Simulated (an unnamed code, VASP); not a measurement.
One calculation of CsSnBr3, two programs

```
Cs Sn Br
1.0
     5.79982    0.00000    0.00000
     0.00000    5.79982    0.00000
     0.00000    0.00000    5.79982
Cs Sn Br
1 1 3
Direct
  0.00000 0.00000 0.00000
  0.50000 0.50000 0.50000
  0.00000 0.50000 0.50000
  0.50000 0.50000 0.00000
  0.50000 0.00000 0.50000
```

Change from the starting cell: volume scaled by 0.98.

Alike in both runs: task single point; functional PBEsol; k mesh 5 × 5 × 5; occupations fermi-dirac, width 0.05 eV; no spin polarisation.

|  | VASP | unnamed code |
| --- | --- | --- |
| version | VASP 6.6.1 | unnamed code |
| potentials or method | VASP PAW PBE potentials, release 64 (Cs_sv, Sn_d, Br), cutoff 500 eV | all-electron LAPW, scalar-relativistic |

|  | VASP | unnamed code | unnamed code less VASP |
| --- | --- | --- | --- |
| gap on the k mesh at the Fermi level (eV) | 1.80 | 1.80 | +0.002 |
| least direct gap on the mesh (eV) | 1.80 | 1.80 | +0.002 |
| pressure (GPa) | -0.5 | -0.5 | 0.00 |

VASP's potentials were made for PBE, not for PBEsol. The unnamed code ran all-electron here, and VASP with PAW potentials.

Spin-orbit coupling is off throughout.

Cost of the runs:

- unnamed code: 6.8 s of wall time on 4 threads of an AMD EPYC 7R13 (Zen 3), started by `dft run input.yaml --threads 4 --pin off --max-ram 12288MiB --backend cpu --events-out ev --progress --plain --runs-dir out`.

Each run was timed once on a host shared with other jobs, which can slow it. A time includes anything else that the run computed. The unnamed code was a development build.
